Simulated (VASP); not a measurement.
# Nb (Im-3m) in VASP: notebook

Runs on Nb. Level: PBEsol. Tasks: single point.

All numbers are computed with VASP 6.6.1; they aren't measurements. Logs are shortened: lines on timing, memory, paths and dates and some standing lists are left out, and cuts for length are marked.

## 1. The cell of the first run

The structure is cubic, space group Im-3m (No. 229). The conventional cell has a = 3.433 Å, b = 3.433 Å, c = 3.433 Å, α = 90.00°, β = 90.00°, γ = 90.00°. Within 3.9 Å of Nb (site symmetry m-3m) lie 14 Nb at 2.97 to 3.43 Å.

## 2. Single point, PBEsol (Zr replaced by Nb, lengths x 0.962, strained)

INCAR

```
  PREC = Accurate
  ENCUT = 500
  EDIFF = 1E-6
  ISMEAR = 0
  SIGMA = 0.1
  LREAL = F
  LASPH = T
  NELM = 120
  ALGO = Normal
  ISIF = 2
  LWAVE = F
  LCHARG = F
  GGA = PS
  NBANDS = 12
  GGA_COMPAT = F
```

KPOINTS

```
regular mesh
0
Gamma
  8 8 8
```

POSCAR

```
Nb
1.0
   -1.7164122848      1.7164122848      1.7164122848
    1.7164122848     -1.7164122848      1.7164122848
    1.7164122848      1.7164122848     -1.7164122848
Nb
1
Direct
    0.0000000000      0.0000000000      0.0000000000
```

Potentials or basis: VASP PAW PBE potentials, release 64 (Nb_sv).

Launch:

```sh
$ cat potpaw_PBE.64/Nb_sv/POTCAR > POTCAR
$ mpirun -np 1 vasp_std > vasp.out
```

OUTCAR:

```text
PREC = Accurate
   ENCUT = 500
   EDIFF = 1E-6
   ISMEAR = 0
   LREAL = F
   LASPH = T
   NELM = 120
   ISIF = 2
   GGA = PS

 ion  position               nearest neighbor table
   1  0.000  0.000  0.000-

  LATTYP: Found a body centered cubic cell.
 ALAT       =     3.4328245696

  Lattice vectors:

 A1 = (  -1.7164122848,   1.7164122848,   1.7164122848)
 A2 = (   1.7164122848,  -1.7164122848,   1.7164122848)
 A3 = (   1.7164122848,   1.7164122848,  -1.7164122848)

Analysis of symmetry for initial positions (statically):
=====================================================================
 Subroutine PRICEL returns:
 Original cell was already a primitive cell.

 Routine SETGRP: Setting up the symmetry group for a
 body centered cubic supercell.

 Subroutine GETGRP returns: Found 48 space group operations
 (whereof 48 operations were pure point group operations)
 out of a pool of 48 trial point group operations.

The static configuration has the point symmetry O_h .

Analysis of symmetry for dynamics (positions and initial velocities):
=====================================================================
 Subroutine PRICEL returns:
 Original cell was already a primitive cell.

 Routine SETGRP: Setting up the symmetry group for a
 body centered cubic supercell.

 Subroutine GETGRP returns: Found 48 space group operations
 (whereof 48 operations were pure point group operations)
 out of a pool of 48 trial point group operations.

The dynamic configuration has the point symmetry O_h .

 Subroutine INISYM returns: Found 48 space group operations
 (whereof 48 operations are pure point group operations),
 and found     1 'primitive' translations

----------------------------------------------------------------------------------------

                                     Primitive cell

  volume of cell :      20.2267

  direct lattice vectors                    reciprocal lattice vectors
    -1.716412285  1.716412285  1.716412285     0.000000000  0.291305303  0.291305303
     1.716412285 -1.716412285  1.716412285     0.291305303  0.000000000  0.291305303
     1.716412285  1.716412285 -1.716412285     0.291305303  0.291305303  0.000000000

  length of vectors
     2.972913284  2.972913284  2.972913284     0.411967910  0.411967910  0.411967910

  position of ions in fractional coordinates (direct lattice)
     0.000000000  0.000000000  0.000000000

  ion indices of the primitive-cell ions
   primitive index   ion index
                 1           1

----------------------------------------------------------------------------------------

 KPOINTS: regular mesh

Automatic generation of k-mesh.
 Grid dimensions read from file:
 generate k-points for:    8    8    8

 Generating k-lattice:

  Cartesian coordinates                     Fractional coordinates (reciprocal lattice)
     0.000000000  0.036413163  0.036413163     0.125000000  0.000000000  0.000000000
     0.036413163  0.000000000  0.036413163     0.000000000  0.125000000  0.000000000
     0.036413163  0.036413163  0.000000000     0.000000000  0.000000000  0.125000000

  Length of vectors
     0.051495989  0.051495989  0.051495989

  Shift w.r.t. Gamma in fractional coordinates (k-lattice)
     0.000000000  0.000000000  0.000000000

 Subroutine IBZKPT returns following result:
 ===========================================

 Found     29 irreducible k-points:

 Following reciprocal coordinates:
            Coordinates               Weight
  0.000000  0.000000  0.000000      1.000000
  0.125000  0.000000  0.000000     12.000000
  0.250000  0.000000  0.000000     12.000000
  0.375000  0.000000  0.000000     12.000000
  0.500000  0.000000  0.000000      6.000000
  0.125000  0.125000  0.000000     24.000000
[... 16 lines left out ...]
 -0.250000  0.250000  0.250000      6.000000
 -0.375000  0.375000  0.250000     24.000000
 [... further k-points ...]
   k-points           NKPTS =     29   k-points in BZ     NKDIM =     29   number of bands    NBANDS=     12
   number of dos      NEDOS =    301   number of ions     NIONS =      1
   total plane-waves  NPLWV =  13824
   dimension x,y,z NGX =    24 NGY =   24 NGZ =   24
   dimension x,y,z NGXF=    48 NGYF=   48 NGZF=   48
   ions per type =               1
   NGX,Y,Z   is equivalent  to a cutoff of  13.42, 13.42, 13.42 a.u.
   NGXF,Y,Z  is equivalent  to a cutoff of  26.84, 26.84, 26.84 a.u.
 SYSTEM =  unknown system
   PREC   = accura    normal or accurate (medium, high low for compatibility)
   ISTART =      0    job   : 0-new  1-cont  2-samecut
   ICHARG =      2    charge: 1-file 2-atom 10-const
   ISPIN  =      1    spin polarized calculation?
   LNONCOLLINEAR =      F non collinear calculations
   LSORBIT =      F    spin-orbit coupling
   LASPH  =      T    aspherical Exc in radial PAW
   ENCUT  =  500.0 eV  36.75 Ry    6.06 a.u.   5.42  5.42  5.42*2*pi/ulx,y,z
   NELM   =    120;   NELMIN=  2; NELMDL= -5     # of ELM steps
   EDIFF  = 0.1E-05   stopping-criterion for ELM
   LREAL  =      F    real-space projection
   EDIFFG = 0.1E-04   stopping-criterion for IOM
   NSW    =      0    number of steps for IOM
   IBRION =     -1    ionic relax: 0-MD 1-quasi-New 2-CG
   NFREE  =      0    steps in history (QN), initial steepest desc. (CG)
   ISIF   =      2    stress and relaxation
   ISYM   =      2    0-nonsym 1-usesym 2-fastsym
   POTIM  = 0.5000    time-step for ionic-motion
   TEBEG  =    0.0;   TEEND  =   0.0 temperature during run
   PSTRESS=    0.0 pullay stress
   NELECT =      13.0000    total number of electrons
   NUPDOWN=      -1.0000    fix difference up-down
   EMIN   =  10.00;   EMAX   =-10.00  energy-range for DOS
   EFERMI =   0.00;   METHOD = LEGACY
   ISMEAR =     0;   SIGMA  =   0.10  broadening in eV -4-tet -1-fermi 0-gaus
   EFERMI_NEDOS =   21; number of points for ismear=-14 and -15
   IALGO  =     38    algorithm
   IMIX   =      4    mixing-type and parameters
     AMIX     =   0.40;   BMIX     =  1.00
     AMIX_MAG =   1.60;   BMIX_MAG =  1.00
  volume/ion in A,a.u.               =      20.23       136.50
  Fermi-wavevector in a.u.,A,eV,Ry     =   1.412801  2.669807 27.157321  1.996007
  Thomas-Fermi vector in A             =   2.534512
   LORBIT       =      0    0 simple, 1 ext, 2 COOP (PROOUT), +10 PAW based schemes
   GGA     = PS    functional components
   LHFCALC =     F    Hartree Fock is set to
   AEXX    =    0.0000 exact exchange contribution
   IVDW    =     0    specifies the selected vdW correction
   LEPSILON=     F    determine dielectric tensor
   LRPA    =     F    only Hartree local field effects (RPA)
 non-spin polarized calculation
 Gauss-broadening in eV      SIGMA  =   0.10
  energy-cutoff  :      500.00
  volume of cell :       20.23
 maximum number of plane-waves:       532
 NGX is ok and might be reduce to    24
   NGX = 11   NGY = 11   NGZ = 11

 number of electron      13.0000001 magnetization

 Free energy of the ion-electron system (eV)
  ---------------------------------------------------
  ext. energy  EPLUGINS =         0.00000000
  ---------------------------------------------------
  free energy    TOTEN  =       -10.79052339 eV

  energy without entropy =      -10.78413663  energy(sigma->0) =      -10.78733001

 E-fermi :   9.4248     XC(G=0): -12.0409

 val. band max:        9.4010342322   @ k =  -0.2500   0.2500   0.1250
 cond. band min:       9.4279112040   @ k =   0.2500   0.0000   0.0000
 fundamental gap:      0.0268769718
 Fermi energy:         9.4248375420

 k-point     1 :       0.0000    0.0000    0.0000
  band No.  band energies     occupation
      1     -44.9562      2.00000
      2     -20.4777      2.00000
      3     -20.4777      2.00000
      4     -20.4777      2.00000
      5       3.7828      2.00000
      6       9.8809      0.00000
      7       9.8809      0.00000
      8       9.8809      0.00000
      9      12.4209      0.00000
     10      12.4209      0.00000
     11      23.3802      0.00000
     12      23.3802      0.00000

 k-point     2 :       0.1250    0.0000    0.0000
  band No.  band energies     occupation
      1     -44.9340      2.00000
      2     -20.6236      2.00000
      3     -20.5234      2.00000
      4     -20.4785      2.00000
      5       4.3314      2.00000
      6       9.5702      0.03983
      7       9.7748      0.00000
      8      10.4067      0.00000
      9      12.0514      0.00000
     10      12.4351      0.00000
     11      23.7159      0.00000
     12      24.3273      0.00000

 k-point     3 :       0.2500    0.0000    0.0000
  band No.  band energies     occupation
      1     -44.8800      2.00000
      2     -20.9644      2.00000
      3     -20.6322      2.00000
      4     -20.4805      2.00000
      5       5.5954      2.00000
      6       8.9148      2.00000
      7       9.4279      0.96533
      8      11.8756      0.00000
      9      11.9701      0.00000
     10      12.5546      0.00000
     11      23.2310      0.00000
     12      24.0917      0.00000
[... 286 lines left out ...]
 k-point    23 :      -0.2500    0.2500    0.2500
  band No.  band energies     occupation
      1     -44.8143      2.00000
      2     -20.9816      2.00000
      3     -20.7996      2.00000
      4     -20.7996      2.00000
      5       6.9972      2.00000
      6       8.7335      2.00000
      7      10.3874      0.00000
      8      10.3874      0.00000
      9      11.7616      0.00000
     10      13.5502      0.00000
     11      23.2411      0.00000
     12      25.9715      0.00000

 k-point    24 :      -0.3750    0.3750    0.2500
  band No.  band energies     occupation
      1     -44.7674      2.00000
      2     -21.1803      2.00000
      3     -20.9149      2.00000
      4     -20.8270      2.00000
      5       7.4026      2.00000
      6       7.9256      2.00000
      7      10.3946      0.00000
      8      11.0429      0.00000
      9      13.4239      0.00000
     10      14.4800      0.00000
     11      21.8048      0.00000
     12      23.4955      0.00000

 [... further k-points ...]

------------------------ aborting loop because EDIFF is reached ----------------------------------------

  FORCE on cell =-STRESS in cart. coord.  units (eV):
  Direction    XX          YY          ZZ          XY          YZ          ZX
  --------------------------------------------------------------------------------------
  -------------------------------------------------------------------------------------
  Total       -2.5928815     -2.5928815     -2.5928815      0.0000000      0.0000000     -0.0000000
  in kB     -205.3848584   -205.3848584   -205.3848584      0.0000000      0.0000000     -0.0000000
  external PRESSURE =    -205.3848584 kB  Pullay stress =       0.0000000 kB

 VOLUME and BASIS-vectors are now :
 -----------------------------------------------------------------------------
  energy-cutoff  :      500.00
  volume of cell :       20.23
      direct lattice vectors                 reciprocal lattice vectors
    -1.716412285  1.716412285  1.716412285     0.000000000  0.291305303  0.291305303
     1.716412285 -1.716412285  1.716412285     0.291305303  0.000000000  0.291305303
     1.716412285  1.716412285 -1.716412285     0.291305303  0.291305303  0.000000000

 POSITION                                       TOTAL-FORCE (eV/Angst)
 -----------------------------------------------------------------------------------
      0.00000      0.00000      0.00000        -0.000000      0.000000     -0.000000
 -----------------------------------------------------------------------------------
    total drift:                                0.000000      0.000000     -0.000000

  FREE ENERGIE OF THE ION-ELECTRON SYSTEM (eV)
  ---------------------------------------------------
  free  energy   TOTEN  =       -10.7905233942 eV

  energy  without entropy=      -10.7841366274  energy(sigma->0) =      -10.78733001
```

It took 12 s on 1 thread of Intel Xeon 8259CL, shared host; peak memory 0.13 GiB.

Results:

```yaml
Free_energy: -10.7905 eV
Pressure: -20.5 GPa
Band_gap_on_the_k_mesh: zero (an odd number of electrons rules out a gap without spin polarisation)
```

Caveat: the cell differs from its parent crystal (Zr replaced by Nb, lengths x 0.962, strained); the cell stands under tension; the PAW data sets were made with another functional, which shifts forces and pressure a little.

## 3. Single point, PBEsol (Zr replaced by Nb, lengths x 0.962, strained)

INCAR

```
SYSTEM = Nb
PREC = Accurate ; ENCUT = 500
EDIFF = 1E-6 ; ISMEAR = 0
SIGMA = 0.1 ; LREAL = .False.
LASPH = .True. ; NELM = 120
ALGO = Normal ; ISIF = 2
LWAVE = .False. ; LCHARG = .True.
GGA = PS ; LELF = .True.
LVHAR = .True. ; NBANDS = 12
GGA_COMPAT = .False.
```

KPOINTS

```
Automatic mesh
0
Gamma
  18 18 18
  0 0 0
```

POSCAR is that of step 2.

Potentials or basis: VASP PAW PBE potentials, release 64 (Nb_sv).

Launch:

```sh
$ cat potpaw_PBE.64/Nb_sv/POTCAR > POTCAR
$ mpirun -np 1 vasp_std > vasp.out
```

Run time: 61 s. Hardware: 1 thread of Intel Xeon 8259CL, shared host; peak memory 0.17 GiB.

It converged, with:

```yaml
Free_energy: -10.7651 eV
Pressure: -20.2 GPa
Band_gap_on_the_k_mesh: zero (an odd number of electrons rules out a gap without spin polarisation)
```

Levels at points of the mesh, in eV from the Fermi level:
```csv
k point,band 3,band 4,band 5,band 6,band 7,band 8,band 9,band 10,band 11,band 12
"(0.00, 0.00, 0.00)",-29.96,-29.96,-5.71,0.39,0.39,0.39,2.93,2.93,13.89,13.89
"(0.50, 0.00, 0.00)",-30.27,-29.97,-3.28,-1.34,1.80,2.90,3.50,5.52,10.36,11.24
"(0.50, 0.50, 0.50)",-30.62,-30.62,-3.10,-3.10,4.88,4.88,4.88,8.13,8.13,8.13
```

Caveat: the cell differs from its parent crystal (Zr replaced by Nb, lengths x 0.962, strained); the cell stands under tension; the PAW data sets were made with another functional, which shifts forces and pressure a little.

The gap in the log of VASP goes by the Fermi energy; the results here count the filled bands.